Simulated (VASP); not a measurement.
# CaH2PdO6 (Fm-3m) in VASP: single point with PBE

Aim: the single point of CaH2PdO6 with PBE.

Program: VASP 6.6.1. These are calculated values, not measurements. Logs are shortened: lines on timing, memory, paths and dates and some standing lists are left out, and cuts for length are marked.

**1. The cell of the first run**

It takes space group Fm-3m (No. 225, cubic). The conventional cell has a = 6.997 Å, b = 6.997 Å, c = 6.997 Å, α = 90.00°, β = 90.00°, γ = 90.00°. Within 3.3 Å of H (site symmetry -43m) lie 12 O at 2.48 Å and 4 Ca at 3.03 Å and 4 Pd at 3.03 Å. Ca (site symmetry m-3m) has 6 O at 1.87 Å within 2.5 Å. Pd (site symmetry m-3m) has 6 O at 1.63 Å within 2.2 Å. O (site symmetry 4mm) has 1 Pd at 1.63 Å and 1 Ca at 1.87 Å within 2.2 Å.

**2. Single point, PBE**

Contents of INCAR:

```
PREC = Accurate
ENCUT = 700
EDIFF = 1E-6
ISMEAR = -1
SIGMA = 0.1
LREAL = False
LASPH = True
NELM = 120
ALGO = Normal
ISIF = 2
LWAVE = False
LCHARG = False
GGA = PE
ISYM = -1
NBANDS = 40
GGA_COMPAT = False
```

Contents of KPOINTS:

```
explicit points
63
Reciprocal
  0.10000000   0.10000000   0.10000000 2
  0.10000000   0.10000000   0.30000000 2
  0.10000000   0.10000000   0.50000000 2
  0.10000000   0.10000000   0.70000000 2
  0.10000000   0.10000000   0.90000000 2
  0.10000000   0.30000000   0.10000000 2
  0.10000000   0.30000000   0.30000000 2
  0.10000000   0.30000000   0.50000000 2
  0.10000000   0.30000000   0.70000000 2
  0.10000000   0.30000000   0.90000000 2
  0.10000000   0.50000000   0.10000000 2
  0.10000000   0.50000000   0.30000000 2
  0.10000000   0.50000000   0.50000000 2
  0.10000000   0.50000000   0.70000000 2
  0.10000000   0.50000000   0.90000000 2
  0.10000000   0.70000000   0.10000000 2
  0.10000000   0.70000000   0.30000000 2
  0.10000000   0.70000000   0.50000000 2
  0.10000000   0.70000000   0.70000000 2
  0.10000000   0.70000000   0.90000000 2
  0.10000000   0.90000000   0.10000000 2
  0.10000000   0.90000000   0.30000000 2
  0.10000000   0.90000000   0.50000000 2
  0.10000000   0.90000000   0.70000000 2
  0.10000000   0.90000000   0.90000000 2
  0.30000000   0.10000000   0.10000000 2
  0.30000000   0.10000000   0.30000000 2
  0.30000000   0.10000000   0.50000000 2
  0.30000000   0.10000000   0.70000000 2
  0.30000000   0.10000000   0.90000000 2
  0.30000000   0.30000000   0.10000000 2
  0.30000000   0.30000000   0.30000000 2
  0.30000000   0.30000000   0.50000000 2
  0.30000000   0.30000000   0.70000000 2
  0.30000000   0.30000000   0.90000000 2
  0.30000000   0.50000000   0.10000000 2
  0.30000000   0.50000000   0.30000000 2
  0.30000000   0.50000000   0.50000000 2
  0.30000000   0.50000000   0.70000000 2
  0.30000000   0.50000000   0.90000000 2
  0.30000000   0.70000000   0.10000000 2
  0.30000000   0.70000000   0.30000000 2
  0.30000000   0.70000000   0.50000000 2
  0.30000000   0.70000000   0.70000000 2
  0.30000000   0.70000000   0.90000000 2
  0.30000000   0.90000000   0.10000000 2
  0.30000000   0.90000000   0.30000000 2
  0.30000000   0.90000000   0.50000000 2
  0.30000000   0.90000000   0.70000000 2
  0.30000000   0.90000000   0.90000000 2
  0.50000000   0.10000000   0.10000000 2
  0.50000000   0.10000000   0.30000000 2
  0.50000000   0.10000000   0.50000000 2
  0.50000000   0.10000000   0.70000000 2
  0.50000000   0.10000000   0.90000000 2
  0.50000000   0.30000000   0.10000000 2
  0.50000000   0.30000000   0.30000000 2
  0.50000000   0.30000000   0.50000000 2
  0.50000000   0.30000000   0.70000000 2
  0.50000000   0.30000000   0.90000000 2
  0.50000000   0.50000000   0.10000000 2
  0.50000000   0.50000000   0.30000000 2
  0.50000000   0.50000000   0.50000000 1
```

Contents of POSCAR:

```
CaH2PdO6
1.0
    0.0000000000      3.4984420000      3.4984420000
    3.4984420000      0.0000000000      3.4984420000
    3.4984420000      3.4984420000      0.0000000000
H Ca Pd O
2 1 1 6
Direct
    0.2500000000      0.2500000000      0.2500000000
    0.7500000000      0.7500000000      0.7500000000
    0.5000000000      0.5000000000      0.5000000000
    0.0000000000      0.0000000000      0.0000000000
    0.7670000000      0.2330000000      0.2330000000
    0.2330000000      0.7670000000      0.2330000000
    0.2330000000      0.7670000000      0.7670000000
    0.7670000000      0.2330000000      0.7670000000
    0.2330000000      0.2330000000      0.7670000000
    0.7670000000      0.7670000000      0.2330000000
```

Potentials or basis: VASP PAW PBE potentials, release 64 (H, Ca_sv, Pd, O).

On the command line:

```sh
> cat potpaw_PBE.64/H/POTCAR potpaw_PBE.64/Ca_sv/POTCAR potpaw_PBE.64/Pd/POTCAR potpaw_PBE.64/O/POTCAR > POTCAR
> mpirun -np 1 vasp_std > vasp.out
```

OUTCAR:

```text
PREC = Accurate
   ENCUT = 700
   EDIFF = 1E-6
   ISMEAR = -1
   LREAL = False
   LASPH = True
   NELM = 120
   ISIF = 2
   GGA = PE
   ISYM = -1

 ion  position               nearest neighbor table
   1  0.250  0.250  0.250-
   2  0.750  0.750  0.750-
   3  0.500  0.500  0.500-   5 1.87   6 1.87   7 1.87   8 1.87   9 1.87  10 1.87
   4  0.000  0.000  0.000-   5 1.63   6 1.63   7 1.63   8 1.63   9 1.63  10 1.63
   5  0.767  0.233  0.233-   4 1.63   3 1.87
   6  0.233  0.767  0.233-   4 1.63   3 1.87
   7  0.233  0.767  0.767-   4 1.63   3 1.87
   8  0.767  0.233  0.767-   4 1.63   3 1.87
   9  0.233  0.233  0.767-   4 1.63   3 1.87
  10  0.767  0.767  0.233-   4 1.63   3 1.87

IMPORTANT INFORMATION: All symmetrisations will be switched off!
NOSYMM: (Re-)initialisation of all symmetry stuff for point group C_1.

----------------------------------------------------------------------------------------

                                     Primitive cell

  volume of cell :      85.6355

  direct lattice vectors                    reciprocal lattice vectors
     0.000000000  3.498442000  3.498442000    -0.142920763  0.142920763  0.142920763
     3.498442000  0.000000000  3.498442000     0.142920763 -0.142920763  0.142920763
     3.498442000  3.498442000  0.000000000     0.142920763  0.142920763 -0.142920763

  length of vectors
     4.947544124  4.947544124  4.947544124     0.247546023  0.247546023  0.247546023

  position of ions in fractional coordinates (direct lattice)
     0.250000000  0.250000000  0.250000000
     0.750000000  0.750000000  0.750000000
     0.500000000  0.500000000  0.500000000
     0.000000000  0.000000000  0.000000000
     0.767000000  0.233000000  0.233000000
     0.233000000  0.767000000  0.233000000
     0.233000000  0.767000000  0.767000000
     0.767000000  0.233000000  0.767000000
     0.233000000  0.233000000  0.767000000
     0.767000000  0.767000000  0.233000000

  ion indices of the primitive-cell ions
   primitive index   ion index
                 1           1
                 2           2
                 3           3
                 4           4
                 5           5
                 6           6
                 7           7
                 8           8
                 9           9
                10          10

----------------------------------------------------------------------------------------

 KPOINTS: explicit points
[... 57 lines left out ...]
   ISYM   =     -1    0-nonsym 1-usesym 2-fastsym
   POTIM  = 0.5000    time-step for ionic-motion
   TEBEG  =    0.0;   TEEND  =   0.0 temperature during run
   PSTRESS=    0.0 pullay stress
   NELECT =      58.0000    total number of electrons
   NUPDOWN=      -1.0000    fix difference up-down
   EMIN   =  10.00;   EMAX   =-10.00  energy-range for DOS
   EFERMI =   0.00;   METHOD = LEGACY
   ISMEAR =    -1;   SIGMA  =   0.10  broadening in eV -4-tet -1-fermi 0-gaus
   EFERMI_NEDOS =   21; number of points for ismear=-14 and -15
   IALGO  =     38    algorithm
   IMIX   =      4    mixing-type and parameters
     AMIX     =   0.40;   BMIX     =  1.00
     AMIX_MAG =   1.60;   BMIX_MAG =  1.00
  volume/ion in A,a.u.               =       8.56        57.79
  Fermi-wavevector in a.u.,A,eV,Ry     =   1.437693  2.716846 28.122713  2.066961
  Thomas-Fermi vector in A             =   2.556742
   LORBIT       =      0    0 simple, 1 ext, 2 COOP (PROOUT), +10 PAW based schemes
   GGA     = PE    functional components
   LHFCALC =     F    Hartree Fock is set to
   AEXX    =    0.0000 exact exchange contribution
   IVDW    =     0    specifies the selected vdW correction
   LEPSILON=     F    determine dielectric tensor
   LRPA    =     F    only Hartree local field effects (RPA)
 non-spin polarized calculation
  energy-cutoff  :      700.00
  volume of cell :       85.64
 maximum number of plane-waves:      3621
 NGX is ok and might be reduce to    48

 number of electron      57.9999994 magnetization

 Free energy of the ion-electron system (eV)
  ---------------------------------------------------
  ext. energy  EPLUGINS =         0.00000000
  ---------------------------------------------------
  free energy    TOTEN  =       -26.15922590 eV

  energy without entropy =      -25.89951050  energy(sigma->0) =      -26.02936820

 E-fermi :   3.2462     XC(G=0): -11.2957

 val. band max:        3.2433102230   @ k =   0.3000   0.1000   0.9000
 cond. band min:       3.2539197467   @ k =   0.1000   0.1000   0.9000
 fundamental gap:      0.0106095237
 Fermi energy:         3.2461934063

 k-point     1 :       0.1000    0.1000    0.1000
  band No.  band energies     occupation
      1     -31.3338      2.00000
      2     -16.5259      2.00000
      3     -16.2405      2.00000
      4     -16.2405      2.00000
      5     -15.5593      2.00000
      6     -15.5112      2.00000
[... 1021 lines left out ...]
     39      15.8999      0.00000
     40      16.2293      0.00000

 [... further k-points ...]

------------------------ aborting loop because EDIFF is reached ----------------------------------------

  FORCE on cell =-STRESS in cart. coord.  units (eV):
  Direction    XX          YY          ZZ          XY          YZ          ZX
  --------------------------------------------------------------------------------------
  -------------------------------------------------------------------------------------
  Total       64.9805457     64.9808878     64.9807744      0.0080348      0.0080368      0.0080338
  in kB     1215.7377613   1215.7441618   1215.7420400      0.1503243      0.1503632      0.1503061
  external PRESSURE =    1215.7413210 kB  Pullay stress =       0.0000000 kB

 VOLUME and BASIS-vectors are now :
 -----------------------------------------------------------------------------
  energy-cutoff  :      700.00
  volume of cell :       85.64
      direct lattice vectors                 reciprocal lattice vectors
     0.000000000  3.498442000  3.498442000    -0.142920763  0.142920763  0.142920763
     3.498442000  0.000000000  3.498442000     0.142920763 -0.142920763  0.142920763
     3.498442000  3.498442000  0.000000000     0.142920763  0.142920763 -0.142920763

 POSITION                                       TOTAL-FORCE (eV/Angst)
 -----------------------------------------------------------------------------------
      1.74922      1.74922      1.74922        -0.015555     -0.015563     -0.015555
      5.24766      5.24766      5.24766         0.015558      0.015550      0.015558
      3.49844      3.49844      3.49844        -0.000024     -0.000016     -0.000038
      0.00000      0.00000      0.00000        -0.000027      0.000025     -0.000026
      1.63027      3.49844      3.49844         5.594191      0.003153      0.003167
      3.49844      1.63027      3.49844         0.003167      5.594171      0.003167
      5.36661      3.49844      3.49844        -5.594142     -0.003181     -0.003166
      3.49844      5.36661      3.49844        -0.003168     -5.594112     -0.003167
      3.49844      3.49844      1.63027         0.003167      0.003153      5.594223
      3.49844      3.49844      5.36661        -0.003166     -0.003180     -5.594162
 -----------------------------------------------------------------------------------
    total drift:                               -0.000010      0.000086     -0.000007

  FREE ENERGIE OF THE ION-ELECTRON SYSTEM (eV)
  ---------------------------------------------------
  free  energy   TOTEN  =       -26.1592259014 eV

  energy  without entropy=      -25.8995105023  energy(sigma->0) =      -26.02936820
```

Run time: 5.2 min. Hardware: 1 thread of Intel Xeon 6975P-C (Granite Rapids), shared host; peak memory 0.52 GiB.

What came out:

| Quantity | Value |
| --- | --- |
| Free energy | -26.1592 eV |
| Pressure | 121.6 GPa |
| Largest force | 5.594 eV/Å |
| Band gap on the k mesh | zero (bands 29 and 30 overlap by 0.24 eV) |

Forces on the atoms (eV/Å):
```
H   -0.016 -0.016 -0.016
H    0.016  0.016  0.016
Ca   0.000  0.000  0.000
Pd   0.000  0.000  0.000
O    5.594  0.003  0.003
O    0.003  5.594  0.003
O   -5.594 -0.003 -0.003
O   -0.003 -5.594 -0.003
O    0.003  0.003  5.594
O   -0.003 -0.003 -5.594
```

Levels at points of the mesh, in eV from the Fermi level:
```
           k point  band 25  band 26  band 27  band 28  band 29  band 30  band 31  band 32  band 33  band 34
(0.50, 0.50, 0.50)    -1.37    -1.10    -0.51    -0.51    -0.27     0.18     0.18     1.06     1.88     7.56
```

Caveat: the cell stands under pressure; forces of over 1 eV/Å act on the atoms, so gaps and moduli don't describe the material at rest.
